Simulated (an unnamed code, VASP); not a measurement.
## One calculation of PbSeS, two programs

```xyz
3
Lattice="3.8024 0.0000 0.0000 -1.9012 3.2930 0.0000 0.0000 0.0000 30.6034" Properties=species:S:1:pos:R:3 pbc="T T T"
Pb    0.0000    2.1953    9.0700
S     1.9012    1.0977   10.6957
Se    1.9012    1.0977    7.2343
```

Alike in both runs: task single point; functional PBE; k mesh 12 × 12 × 1; occupations fermi-dirac, width 0.02 eV; no spin polarisation.

```csv
,VASP,unnamed code
version,VASP 6.6.1,unnamed code
potentials or method,"VASP PAW PBE potentials, release 64 (Pb_d, S, Se)","plane waves, PAW"
plane-wave cutoff (eV),520,420
valence electrons in the cell,26,36
```

The unnamed code gave:

```
rms of the force components (eV/Å) : 0.139
```

Question: Which values does VASP return?

Answer: rms of the force components (eV/Å): 0.144.

Atom by atom the forces differ by 0.008 eV/Å (rms over components). VASP's potentials hold 26 valence electrons a cell and the unnamed code's 36, so a difference there can come from the potentials and not from the codes.

Spin-orbit coupling is off throughout.

Time and hardware:

|  | VASP | unnamed code |
| --- | --- | --- |
| wall time | not given | 16 s |
| run on | 1 core | 4 threads |
| processor | Intel Xeon Platinum 8488C (Sapphire Rapids) | AMD EPYC 7R43 (Zen 3) |
| launch command | `mpirun -np 1 vasp_std > vasp.out` | `dft run input.yaml --threads 4 --pin off --max-ram 5529MiB --backend cpu --events-out ev --progress --plain --runs-dir out` |

Each run was timed once on a shared host, so it is rough. A time includes anything else that the run computed. The unnamed code was a development build.
